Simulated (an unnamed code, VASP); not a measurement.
## ZrSe2: VASP beside the unnamed code

File INCAR:

```
SYSTEM = ZrSe2
PREC = Accurate
ENCUT = 400
EDIFF = 1E-6
ISMEAR = 0
SIGMA = 0.02
LREAL = .False.
LASPH = .True.
NELM = 120
ALGO = Normal
ISIF = 2
LWAVE = .False.
LCHARG = .False.
LDIPOL = .True.
IDIPOL = 3
DIPOL = 0.5 0.5 0.500
GGA = PE
IVDW = 12
NBANDS = 19
GGA_COMPAT = .False.
NELMDL = -8
```

Contents of KPOINTS:

```
regular mesh
0
Gamma
  9 9 1
  0 0 0
```

Contents of POSCAR:

```
ZrSe2
1.0
    3.6642233630      0.0000000000      0.0000000000
   -1.8321116815      3.1733105175      0.0000000000
    0.0000000000      0.0000000000     32.0000000000
Zr Se
1 2
Direct
    0.0000000000      0.0000000000      0.5000000000
    0.3333333333      0.6666666667      0.5529067026
    0.3333333333      0.6666666667      0.4470932974
```

Input for the unnamed code:

```yaml
crystal:
  lattice:
    - [3.664223363, 0.0, 0.0]
    - [-1.8321116815, 3.1733105175, 0.0]
    - [0.0, 0.0, 32.0]
  atoms:
    - { symbol: Zr, position: [0.0, 0.0, 0.5] }
    - { symbol: Se, position: [0.3333333333, 0.6666666667, 0.5529067026] }
    - { symbol: Se, position: [0.3333333333, 0.6666666667, 0.4470932974] }
  periodic: [true, true, false]
basis:
  ecutwfc: 420
kpoints:
  mp_grid: { grid: [9, 9, 1] }
  band_path:
    path:
      - [0, 0, 0]
      - [0.5, 0, 0]
      - [0.3333333333333, 0.3333333333333, 0]
      - [0, 0, 0]
    npoints: 16
hamiltonian:
  xc: pbe
  dispersion: d3bj
scf:
  occupations: { method: gaussian, width: 0.02 }
output:
  forces: true
  stress: true
  eigenvalues: true
  populations: true
  dos: { projected: true, de: 0.02, nscf_kmesh: { grid: [18, 18, 1] } }
  bader: true
  write_density: true
  write_potential: true
  elf: true
  volumetric_format: npy
```

Alike in both runs: task single point; functional PBE; dispersion D3(BJ); k mesh 9 × 9 × 1; occupations gaussian, width 0.02 eV; no spin polarisation.

|  | VASP | unnamed code |
| --- | --- | --- |
| version | VASP 6.6.1 | unnamed code |
| potentials or method | VASP PAW PBE potentials, release 64 (Zr_sv, Se), cutoff 400 eV | scalar-relativistic, plane waves, PAW |
| valence electrons in the cell | 24 | 44 |

The unnamed code gave:

- gap on the k mesh at the Fermi level (eV): 0.82
- least direct gap on the mesh (eV): 1.14
- rms of the force components (eV/Å): 0.001

Q: Estimate VASP's values.

A: gap on the k mesh at the Fermi level (eV): 0.81; least direct gap on the mesh (eV): 1.14; rms of the force components (eV/Å): 0.009.

Atom by atom the forces differ by 0.010 eV/Å (rms over components). VASP's potentials hold 24 valence electrons a cell and the unnamed code's 44, so a difference there can come from the potentials and not from the codes. The unnamed code's warnings: xc potential rough in thin density.

Cost of the runs:

- unnamed code: 75 s of wall time on 1 thread (processor not recorded), started by `dft run input.yaml --threads 1 --pin off --max-ram 3072MiB --backend cpu --events-out ev --progress --plain --runs-dir out`.

Each run was timed once on a shared host, so it is rough. A time includes anything else that the run computed. The unnamed code was a development build.
